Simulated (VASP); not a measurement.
Al5GaP6, 12 atoms in the cell. It takes space group P31m (No. 157, trigonal). The conventional cell has a = 6.732 Å, b = 6.732 Å, c = 6.386 Å, α = 90.00°, β = 90.00°, γ = 120.00°. Within 3.1 Å of Al (site symmetry m) lie 4 P at 2.38 to 2.39 Å. Al (site symmetry 3) has 4 P at 2.38 to 2.39 Å within 3.1 Å. Ga (site symmetry 3m) has 4 P at 2.39 to 2.40 Å within 3.2 Å. P (site symmetry m) has 3 Al at 2.38 to 2.39 Å and 1 Ga at 2.39 Å within 3.1 Å. Within 3.1 Å of P (site symmetry 3) lie 4 Al at 2.38 to 2.39 Å. Within 3.1 Å of P (site symmetry 3m) lie 3 Al at 2.38 Å and 1 Ga at 2.40 Å. 

* Program: VASP 6.6.1
* Task: single point
* Functional: PBE
* Potentials or basis: VASP PAW PBE potentials, release 64 (Al, Ga_d, P)
* Cutoff: 500 eV
* k mesh: 6 × 6 × 4
* Occupations: gaussian, width 0.01 eV
* Spin: no spin polarisation
* Dipole correction: no
* Further INCAR settings: ALGO = Normal; EDIFF = 1e-06; NBANDS = 41

Potentials or basis: VASP PAW PBE potentials, release 64 (Al, Ga_d, P).

The run is started by

```bash
$ cat potpaw_PBE.64/Al/POTCAR potpaw_PBE.64/Ga_d/POTCAR potpaw_PBE.64/P/POTCAR > POTCAR
$ mpirun -np 1 vasp_std > vasp.out
```

Hardware: 1 thread of Oxide Virtual Turin-like Processor (shared host).

How long does it take, and how much memory?

Wall time 6 min on 1 thread of Oxide Virtual Turin-like Processor, with other jobs on the host, peak memory 0.41 GiB. Counts: scf iterations 14, k points 24.
